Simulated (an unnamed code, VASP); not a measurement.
**Mn in VASP and in the unnamed code**

Contents of INCAR:

```
ALGO     = Normal         # electronic algorithm
EDIFF    = 1E-6           # SCF threshold, eV
ENCUT    = 520            # plane-wave cutoff, eV
ISIF     = 2              # what is computed and relaxed
ISMEAR   = -1             # smearing method
LASPH    = T              # aspherical terms in the spheres
LCHARG   = F              # write CHGCAR
LREAL    = F              # projectors in reciprocal space
LWAVE    = F              # write WAVECAR
NBANDS   = 12             # bands
NELM     = 60             # most SCF steps
PREC     = Accurate       # precision mode
SIGMA    = 0.1            # smearing width, eV
```

KPOINTS

```
k-points
0
Gamma
  16 16 16
```

Contents of POSCAR:

```
Mn
1.0
    2.1996485207      0.0000000000      0.0000000000
    0.0000000000      2.1996485207      0.0000000000
    0.0000000000      0.0000000000      2.1996485207
Mn
1
Direct
    0.0000000000      0.0000000000      0.0000000000
```

Input for the unnamed code:

```yaml
crystal:
  lattice:
    - [2.1996485207, 0.0, 0.0]
    - [0.0, 2.1996485207, 0.0]
    - [0.0, 0.0, 2.1996485207]
  atoms:
    - { symbol: Mn, position: [0.0, 0.0, 0.0] }
hamiltonian:
  xc: lda
  pseudopotentials:
    kind: paw
    paw:
      Mn: "pseudopotentials/Mn.paw"
basis:
  ecutwfc: 420
  fft_grid_basis: typed
kpoints:
  mp_grid: { grid: [16, 16, 16], shift: [0, 0, 0] }
magnetization:
  spin_polarized: false
scf:
  occupations: { method: fermi_dirac, width: 0.1 }
  lower_state_search: "off"
output:
  stress: true
```

Alike in both runs: task single point; functional LDA; k mesh 16 × 16 × 16; occupations fermi-dirac, width 0.1 eV; no spin polarisation.

```csv
,VASP,unnamed code
version,VASP 6.6.1,unnamed code
potentials or method,"VASP PAW LDA potentials, release 64 (Mn_pv), cutoff 520 eV","plane waves (420 eV) with PAW, scalar-relativistic"
valence electrons in the cell,13,15
```

|  | VASP | unnamed code | unnamed code less VASP |
| --- | --- | --- | --- |
| pressure (GPa) | 12.3 | 11.2 | -1.16 |

LDA's correlation is that of Perdew and Zunger in VASP and of Perdew and Wang (1992) in the unnamed code. VASP's potentials hold 13 valence electrons a cell and the unnamed code's 15, so a difference there can come from the potentials and not from the codes.

How long it took:

|  | VASP | unnamed code |
| --- | --- | --- |
| wall time | not given | 0.74 s |
| run on | 1 core | 2 threads |
| processor | AMD EPYC 9R45 (Zen 5) | Arm Neoverse V2 |
| launch command | `mpirun -np 1 vasp_std > vasp.out` | `dft run input.yaml --threads 2 --pin off --max-ram 5120MiB --backend cpu --events-out ev --progress --plain --runs-dir out` |

Each time is that of a single run on a shared host, so it is rough. A time includes anything else that the run computed. The unnamed code was a development build.
